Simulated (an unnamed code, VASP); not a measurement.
**CsH: VASP beside the unnamed code**

```
Cs H
1.0
     0.00000    3.18800    3.18800
     3.18800    0.00000    3.18800
     3.18800    3.18800    0.00000
Cs H
1 1
Direct
  0.06862 0.06862 0.93138
  0.50000 0.50000 0.50000
```

Change from the starting cell: all Cs atoms moved +0.438 Å, as atom 1 along Cartesian [0 0 1].

Alike in both runs: task single point; functional LDA; k mesh 8 × 8 × 8; occupations gaussian, width 0.05 eV; no spin polarisation.

|  | VASP | unnamed code |
| --- | --- | --- |
| version | VASP 6.6.1 | unnamed code |
| potentials or method | VASP PAW LDA potentials, release 64 (Cs_sv, H) | scalar-relativistic, plane waves, PAW |
| plane-wave cutoff (eV) | 520 | 420 |
| valence electrons in the cell | 10 | 10 |

VASP gave:

| Item | Value |
| --- | --- |
| gap on the k mesh at the Fermi level (eV) | 2.10 |
| least direct gap on the mesh (eV) | 2.10 |
| pressure (GPa) | -0.8 |
| traceless stress, the component that is largest in VASP (GPa) | 1.28 |
| rms of the force components (eV/Å) | 0.184 |

Question: Estimate the unnamed code's values.

Answer: gap on the k mesh at the Fermi level (eV): 2.12; least direct gap on the mesh (eV): 2.12; pressure (GPa): -0.8; traceless stress, the component that is largest in VASP (GPa): 1.25; rms of the force components (eV/Å): 0.180.

LDA's correlation is that of Perdew and Zunger in VASP and of Perdew and Wang (1992) in the unnamed code. Atom by atom the forces differ by 0.004 eV/Å (rms over components).

Neither program's run includes spin-orbit coupling.

How long it took:

|  | VASP | unnamed code |
| --- | --- | --- |
| wall time | not given | 2.2 s |
| run on | 1 core | 1 thread |
| processor | AMD EPYC 7R13 (Zen 3) | virtual AMD Turin (Zen 5) |
| launch command | `mpirun -np 1 vasp_std > vasp.out` | `dft run input.yaml --threads 1 --pin off --max-ram 2560MiB --backend cpu --events-out ev --progress --plain --runs-dir out` |

Each time is that of a single run on a host shared with other jobs, which can slow it. A time includes anything else that the run computed. The unnamed code was a development build.
